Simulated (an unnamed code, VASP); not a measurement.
Two plane-wave programs on Si16B

```
CELL_PARAMETERS angstrom
0.00000 5.43000 5.43000
5.43000 0.00000 5.43000
5.43000 5.43000 0.00000
ATOMIC_POSITIONS crystal
Si 0.00517 0.00473 0.99622
Si 0.12757 0.12700 0.12568
Si 0.00819 0.99582 0.49872
Si 0.12880 0.12498 0.62212
Si 0.00921 0.50006 0.99629
Si 0.12626 0.63093 0.12123
Si 0.01022 0.49830 0.49410
Si 0.12710 0.62348 0.62416
Si 0.49947 0.00561 0.00349
Si 0.63079 0.13064 0.12180
Si 0.50100 0.00144 0.49755
Si 0.63632 0.10470 0.63164
Si 0.49739 0.50632 0.99768
Si 0.63654 0.63184 0.11563
Si 0.50226 0.48809 0.50106
Si 0.63716 0.62593 0.61349
B 0.65795 0.74631 0.79125
```

Alike in both runs: functional LDA; k mesh 2 × 2 × 2; occupations fermi-dirac, width 0.05 eV; collinear spin.

The unnamed code relaxed the structure, and its values are those at the end. VASP's run is a single point on that final structure, the one shown.

|  | VASP | unnamed code |
| --- | --- | --- |
| version | VASP 6.6.1 | unnamed code |
| potentials or method | VASP PAW LDA potentials, release 64 (Si, B) | scalar-relativistic, plane waves, PAW |
| plane-wave cutoff (eV) | 520 | 420 |
| valence electrons in the cell | 67 | 67 |

```tsv
	VASP	unnamed code	unnamed code less VASP
rms of the force components (eV/Å)	0.016	0.016	+0.0005
net moment per atom (μB)	0.00	0.00	0.000
```

The unnamed code warns that its potentials were made for another functional, while VASP's fit it. LDA's correlation is that of Perdew and Zunger in VASP and of Perdew and Wang (1992) in the unnamed code. The unnamed code's warnings: seeded moment not kept.

The k mesh is coarse, so the values compare programs but aren't converged.

Cost of the runs:

- unnamed code: 126 s of wall time on 1 thread of an Arm Neoverse V2, started by `dft run input.yaml --threads 1 --pin off --max-ram 3072MiB --backend cpu --events-out ev --progress --plain --runs-dir out`.

Each run was timed once on a host shared with other jobs, which can slow it. The unnamed code's time covers its whole relaxation, of 10 steps. The unnamed code was a development build. These times show the scale of the cost.
